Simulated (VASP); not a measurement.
# H3CCl in VASP: notebook

H3CCl is run at these levels: PBE+D3(BJ); tasks: single point.

Program: VASP 6.6.1. These are calculated values, not measurements. Logs are shortened: lines on timing, memory, paths and dates and some standing lists are left out, and cuts for length are marked.

### Step 1. The cell of the first run

The cell holds a disordered packing, 30 atoms: a = 8.203 Å, b = 8.203 Å, c = 8.203 Å, α = 90.00°, β = 90.00°, γ = 90.00°.

### Step 2. Single point, PBE+D3(BJ)

Input file INCAR:

```
PREC     = Accurate       # precision mode
ENCUT    = 520            # plane-wave cutoff, eV
EDIFF    = 1E-6           # SCF threshold, eV
ISMEAR   = -1             # smearing method
SIGMA    = 0.05           # smearing width, eV
LREAL    = False          # projectors in reciprocal space
LASPH    = True           # aspherical terms in the spheres
NELM     = 120            # most SCF steps
ALGO     = Normal         # electronic algorithm
ISIF     = 2              # what is computed and relaxed
LWAVE    = False          # write WAVECAR
LCHARG   = True           # write CHGCAR
GGA      = PE             # functional
IVDW     = 12             # dispersion correction
LELF     = True           # ELF
LVHAR    = True         
NBANDS   = 63             # bands
GGA_COMPAT= False
```

Input file KPOINTS:

```
regular mesh
0
Gamma
  1 1 1
```

Input file POSCAR:

```
H3CCl
1.0
    8.2031320000      0.0000000000      0.0000000000
    0.0000000000      8.2031320000      0.0000000000
    0.0000000000      0.0000000000      8.2031320000
C Cl H
6 6 18
Direct
    0.2117971526      0.6622104825      0.4783051157
    0.6781190404      0.6618081972      0.4339074393
    0.4691622663      0.1039359113      0.7650736329
    0.3649581648      0.6246394670      0.9935473426
    0.8076915012      0.3061147864      0.1563183428
    0.9626079405      0.0867351641      0.7234675731
    0.0617568997      0.6038912942      0.6237617534
    0.7999749364      0.8011696020      0.3127463998
    0.4526807566      0.1120669520      0.9754810724
    0.4664803638      0.5217519357      0.8403131877
    0.7162630078      0.2402984616      0.3393094247
    0.9787481172     -0.0538818588      0.8899893358
    0.1610726245      0.7585151623      0.4116964106
    0.3342503814      0.6665015265      0.5349907816
    0.2190870511      0.5709038938      0.3837680535
    0.7440694603      0.6515803964      0.5471812474
    0.5704162751      0.7450203166      0.4414045757
    0.6526775383      0.5557633353      0.3518899854
    0.4897275821      0.2268889492      0.7151536754
    0.5522524811      0.0107641813      0.7272953794
    0.3461117047      0.0480791971      0.7167750074
    0.3131243042      0.5420124899      1.0890962135
    0.4540582792      0.6982211185      1.0750040350
    0.2682268187      0.6863719857      0.9138948392
    0.8954019026      0.2206718117      0.1259762735
    0.7062180640      0.2870123265      0.0754102214
    0.8250994864      0.4341146772      0.1430673065
    1.0646299487      0.1811259407      0.6824832271
    0.9097013190      0.0290011181      0.6125587154
    0.8520526062      0.1655830968      0.7768008609
```

Potentials or basis: VASP PAW PBE potentials, release 64 (C, Cl, H).

Started as:

```sh
cat potpaw_PBE.64/C/POTCAR potpaw_PBE.64/Cl/POTCAR potpaw_PBE.64/H/POTCAR > POTCAR
mpirun -np 1 vasp_gam > vasp.out
```

OUTCAR:

```text
PREC = Accurate
   ENCUT = 520
   EDIFF = 1E-6
   ISMEAR = -1
   LREAL = False
   LASPH = True
   NELM = 120
   ISIF = 2
   GGA = PE
   IVDW = 12
 IVDW          = 12

 ion  position               nearest neighbor table
   1  0.212  0.662  0.478-  13 1.05  15 1.08  14 1.11   7 1.78
   2  0.678  0.662  0.434-  16 1.08  17 1.12  18 1.12   8 1.81
   3  0.469  0.104  0.765-  20 1.07  19 1.10  21 1.18   9 1.73
   4  0.365  0.625  0.994-  22 1.12  24 1.15  23 1.16  10 1.73
   5  0.808  0.306  0.156-  25 1.03  27 1.07  26 1.08  11 1.76
   6  0.963  0.087  0.723-  29 1.11  28 1.19  30 1.20  12 1.79
   7  0.062  0.604  0.624-   1 1.78
   8  0.800  0.801  0.313-   2 1.81
   9  0.453  0.112  0.975-   3 1.73
  10  0.466  0.522  0.840-   4 1.73
  11  0.716  0.240  0.339-   5 1.76
  12  0.979  0.946  0.890-   6 1.79
[... 16 lines left out ...]
  29  0.910  0.029  0.613-   6 1.11
  30  0.852  0.166  0.777-   6 1.20

  LATTYP: Found a simple cubic cell.
 ALAT       =     8.2031320000

  Lattice vectors:

 A1 = (   8.2031320000,   0.0000000000,   0.0000000000)
 A2 = (   0.0000000000,   8.2031320000,   0.0000000000)
 A3 = (   0.0000000000,   0.0000000000,   8.2031320000)

Analysis of symmetry for initial positions (statically):
=====================================================================
 Subroutine PRICEL returns:
 Original cell was already a primitive cell.

 Routine SETGRP: Setting up the symmetry group for a
 simple cubic supercell.

 Subroutine GETGRP returns: Found  1 space group operations
 (whereof  1 operations were pure point group operations)
 out of a pool of 48 trial point group operations.

The static configuration has the point symmetry C_1 .

Analysis of symmetry for dynamics (positions and initial velocities):
=====================================================================
 Subroutine PRICEL returns:
 Original cell was already a primitive cell.

 Routine SETGRP: Setting up the symmetry group for a
 simple cubic supercell.

 Subroutine GETGRP returns: Found  1 space group operations
 (whereof  1 operations were pure point group operations)
 out of a pool of 48 trial point group operations.

The dynamic configuration has the point symmetry C_1 .

 Subroutine INISYM returns: Found  1 space group operations
 (whereof  1 operations are pure point group operations),
 and found     1 'primitive' translations

----------------------------------------------------------------------------------------

[... 129 lines left out ...]
   NFREE  =      0    steps in history (QN), initial steepest desc. (CG)
   ISIF   =      2    stress and relaxation
   ISYM   =      2    0-nonsym 1-usesym 2-fastsym
   POTIM  = 0.5000    time-step for ionic-motion
   TEBEG  =    0.0;   TEEND  =   0.0 temperature during run
   PSTRESS=    0.0 pullay stress
   NELECT =      84.0000    total number of electrons
   NUPDOWN=      -1.0000    fix difference up-down
   EMIN   =  10.00;   EMAX   =-10.00  energy-range for DOS
   EFERMI =   0.00;   METHOD = LEGACY
   ISMEAR =    -1;   SIGMA  =   0.05  broadening in eV -4-tet -1-fermi 0-gaus
   EFERMI_NEDOS =   21; number of points for ismear=-14 and -15
   IALGO  =     38    algorithm
   IMIX   =      4    mixing-type and parameters
     AMIX     =   0.40;   BMIX     =  1.00
     AMIX_MAG =   1.60;   BMIX_MAG =  1.00
  volume/ion in A,a.u.               =      18.40       124.17
  Fermi-wavevector in a.u.,A,eV,Ry     =   0.874020  1.651659 10.393649  0.763912
  Thomas-Fermi vector in A             =   1.993493
   LORBIT       =      0    0 simple, 1 ext, 2 COOP (PROOUT), +10 PAW based schemes
   GGA     = PE    functional components
   LHFCALC =     F    Hartree Fock is set to
   AEXX    =    0.0000 exact exchange contribution
   IVDW    =    12    specifies the selected vdW correction
   LEPSILON=     F    determine dielectric tensor
   LRPA    =     F    only Hartree local field effects (RPA)
 non-spin polarized calculation
  energy-cutoff  :      520.00
  volume of cell :      552.00
 maximum number of plane-waves:      7398
 NGX is ok and might be reduce to    64

 number of electron      83.9999998 magnetization

 Free energy of the ion-electron system (eV)
  ---------------------------------------------------
  ext. energy  EPLUGINS =         0.00000000
  ---------------------------------------------------
  free energy    TOTEN  =      -132.85570976 eV

  energy without entropy =     -132.85570976  energy(sigma->0) =     -132.85570976

 E-fermi :  -2.1539     XC(G=0):  -5.8491

 val. band max:       -3.3967386297   @ k =   0.0000   0.0000   0.0000
 cond. band min:       1.9223392578   @ k =   0.0000   0.0000   0.0000
 fundamental gap:      5.3190778875
 Fermi energy:        -2.1538914834

 k-point     1 :       0.0000    0.0000    0.0000
  band No.  band energies     occupation
      1     -18.5013      2.00000
      2     -18.2734      2.00000
      3     -18.2109      2.00000
      4     -18.1816      2.00000
      5     -17.9254      2.00000
      6     -17.9088      2.00000
[... 46 lines left out ...]
     53       4.1980      0.00000
     54       4.2785      0.00000
 [bands above 54 left out]

------------------------ aborting loop because EDIFF is reached ----------------------------------------

 Edisp (eV)   -1.29170

 E8    (eV) :    -0.3394

  FORCE on cell =-STRESS in cart. coord.  units (eV):
  Direction    XX          YY          ZZ          XY          YZ          ZX
  --------------------------------------------------------------------------------------
  -------------------------------------------------------------------------------------
  Total      -2.72492     1.10771    -1.58620    -3.43106     1.25742    -2.64980
  in kB      -7.90906     3.21512    -4.60393    -9.95863     3.64965    -7.69104
  external pressure =       -3.10 kB  Pullay stress =        0.00 kB

 VOLUME and BASIS-vectors are now :
 -----------------------------------------------------------------------------
  energy-cutoff  :      520.00
  volume of cell :      552.00
      direct lattice vectors                 reciprocal lattice vectors
     8.203132000  0.000000000  0.000000000     0.121904658  0.000000000  0.000000000
     0.000000000  8.203132000  0.000000000     0.000000000  0.121904658  0.000000000
     0.000000000  0.000000000  8.203132000     0.000000000  0.000000000  0.121904658

 POSITION                                       TOTAL-FORCE (eV/Angst)
 -----------------------------------------------------------------------------------
      1.73740      5.43220      3.92360         0.487046     -1.628462      0.427895
      5.56270      5.42890      3.55940        -0.857098      1.564422     -1.718604
      3.84860      0.85260      6.27600        -2.786913     -0.808754     -1.422573
      2.99380      5.12400      8.15020        -0.647847      1.111269      1.322145
      6.62560      2.51110      1.28230        -2.645825      0.068503     -0.185062
      7.89640      0.71150      5.93470        -2.211769      2.844890      0.006683
[... 22 lines left out ...]
      7.46240      0.23790      5.02490         0.516608     -0.146122      0.503613
      6.98950      1.35830      6.37220         1.889417     -0.794781     -1.258349
 -----------------------------------------------------------------------------------
    total drift:                               -0.000023     -0.000535      0.000411

  FREE ENERGIE OF THE ION-ELECTRON SYSTEM (eV)
  ---------------------------------------------------
  free  energy   TOTEN  =      -134.1474056984 eV

  energy  without entropy=     -134.1474056983  energy(sigma->0) =     -134.14740570
```

It took 98 s on 1 thread of Intel Xeon (Emerald Rapids), shared host; peak memory 0.55 GiB.

Results:

```yaml
Free_energy: -134.1474 eV
Pressure: -0.3 GPa
Largest_force: 3.604 eV/Å
Dispersion_energy_per_atom: -0.043 eV
```

Forces in eV/Å, atoms in the order of the input:
```
C    0.487 -1.628  0.428
C   -0.857  1.564 -1.719
C   -2.787 -0.809 -1.423
C   -0.648  1.111  1.322
C   -2.646  0.069 -0.185
C   -2.212  2.845  0.007
Cl   0.159 -0.210  0.124
Cl   0.546 -0.025 -0.298
Cl   0.081  0.019  0.973
Cl   1.154 -0.905 -0.619
Cl   0.033  0.125  1.023
Cl   0.834  0.097 -0.466
H   -0.124  2.074 -0.344
H   -0.529  0.635 -0.067
H    0.012 -0.965 -0.166
H   -0.058 -0.689  0.356
H    0.083 -1.057  0.576
H    0.268  0.274  1.102
H    0.079 -0.438 -0.027
H    1.140 -0.197 -0.084
H    1.434  1.189  0.548
H   -0.165 -0.028 -0.966
H   -1.043 -0.112 -1.606
H    0.747  0.113  1.845
H    2.053 -0.910 -0.513
H   -0.355 -0.296 -0.929
H    0.978  0.999  0.618
H   -1.071 -1.904  1.245
H    0.517 -0.146  0.504
H    1.889 -0.795 -1.258
```

Stress tensor (GPa, compression positive):
```
-0.79 -1.00 -0.77
-1.00  0.32  0.36
-0.77  0.36 -0.46
```

Caveat: the k points lie up to 0.77 Å⁻¹ apart; the atoms stand as in a frame of molecular dynamics.

### Step 3. Single point, PBE+D3(BJ)

Input file INCAR:

```
SYSTEM = H3CCl
PREC = Accurate
ENCUT = 520
EDIFF = 1E-6
ISMEAR = -1
SIGMA = 0.05
LREAL = .FALSE.
LASPH = .TRUE.
NELM = 120
ALGO = Normal
ISIF = 2
LWAVE = .FALSE.
LCHARG = .TRUE.
GGA = PE
IVDW = 12
LELF = .TRUE.
LVHAR = .TRUE.
NBANDS = 63
GGA_COMPAT = .FALSE.
```

Input file KPOINTS:

```
regular mesh
0
G
  1 1 1
  0 0 0
```

Input file POSCAR:

```
H3CCl
1.0
    8.2031320000      0.0000000000      0.0000000000
    0.0000000000      8.2031320000      0.0000000000
    0.0000000000      0.0000000000      8.2031320000
C Cl H
6 6 18
Direct
    0.0923305879      0.5639065664      0.3981406126
    0.7287826162      0.7314767091      0.4080270804
    0.4834129208      0.1019854368      0.7289045209
    0.4276781112      0.7128374870      0.9402871976
    0.7517006919      0.3225841057      0.1767008016
    0.9630102259      0.0980479163      0.7137395814
    0.0698879404      0.5390380162      0.6124490012
    0.8502849887      0.8959992354      0.3238762951
    0.4804018758      0.0945126813      0.9488449046
    0.4192423089      0.5075744240      0.8270743418
    0.6106448122      0.2366778933      0.3550351256
    1.0547069095     -0.0553812861      0.8573310779
    0.1449202573      0.6872253183      0.3726381582
    0.1713735680      0.4592026558      0.3500492251
   -0.0184441747      0.5416955378      0.3433688498
    0.8063993119      0.6308809855      0.4401001959
    0.6509952540      0.7704008664      0.5195454614
    0.6506904924      0.6919552191      0.3076507851
    0.5375263985      0.2204280024      0.7031948285
    0.5692825618      0.0223451238      0.6857502720
    0.3697855892      0.0858086887      0.6784116116
    0.3427105647      0.6977700712      1.0477339631
    0.5457671533      0.7314888996      0.9586338486
    0.3795501523      0.7981219856      0.8489318470
    0.8728861123      0.2726153864      0.1857583177
    0.6878226512      0.3031890746      0.0548327151
    0.7447886978      0.4482921889      0.2061651574
    1.0471853921      0.1958398329      0.7236626206
    0.9605599422      0.0441538671      0.5886532120
    0.8313897667      0.1294261753      0.7528222147
```

Potentials or basis: VASP PAW PBE potentials, release 64 (C, Cl, H).

Started as:

```sh
cat potpaw_PBE.64/C/POTCAR potpaw_PBE.64/Cl/POTCAR potpaw_PBE.64/H/POTCAR > POTCAR
mpirun -np 1 vasp_gam > vasp.out
```

It took 61 s on 1 thread of Intel Xeon 8481C, shared host; peak memory 0.55 GiB.

Results (log left out):

```yaml
Free_energy: -134.2949 eV
Pressure: -0.5 GPa
Largest_force: 5.660 eV/Å
Dispersion_energy_per_atom: -0.044 eV
```

Forces on the atoms (eV/Å):
```
C    3.265 -0.715  0.286
C   -1.215  0.935  0.594
C    1.213  2.300  2.089
C   -5.050 -2.078 -1.488
C   -2.328 -0.902  0.038
C   -1.386 -1.522  0.444
Cl  -0.134  0.029 -0.050
Cl  -0.267 -0.540  0.370
Cl  -0.200 -0.063 -0.333
Cl   0.268  1.166  0.984
Cl   1.290  0.699 -1.802
Cl  -0.816  0.725 -0.853
H   -0.387 -0.840  0.028
H   -0.279  1.232  0.584
H   -2.168  0.061 -1.060
H    0.336 -0.179  0.433
H    1.072 -0.250 -1.451
H   -0.293  0.096  0.078
H   -0.402  0.378 -0.248
H    1.642 -2.272 -0.794
H   -2.322 -0.297 -0.772
H    0.971  0.266 -0.796
H    4.135  0.635  1.117
H   -0.092 -0.131  0.340
H    0.253 -0.463  0.202
H    0.524 -0.252  1.351
H    0.214  1.098  0.238
H    0.338  1.081 -0.053
H    0.083  0.164  0.728
H    1.735 -0.361 -0.203
```

Stress tensor (GPa, compression positive):
```
 1.45 -0.29  1.78
-0.29 -0.26  0.55
 1.78  0.55 -2.59
```

Levels at points of the mesh, in eV from the Fermi level:
```csv
k point,band 38,band 39,band 40,band 41,band 42,band 43,band 44,band 45,band 46,band 47
"(0.00, 0.00, 0.00)",-1.59,-1.56,-1.50,-1.44,-1.22,3.17,4.04,4.09,4.35,4.41
```

Caveat: the k points lie up to 0.77 Å⁻¹ apart.
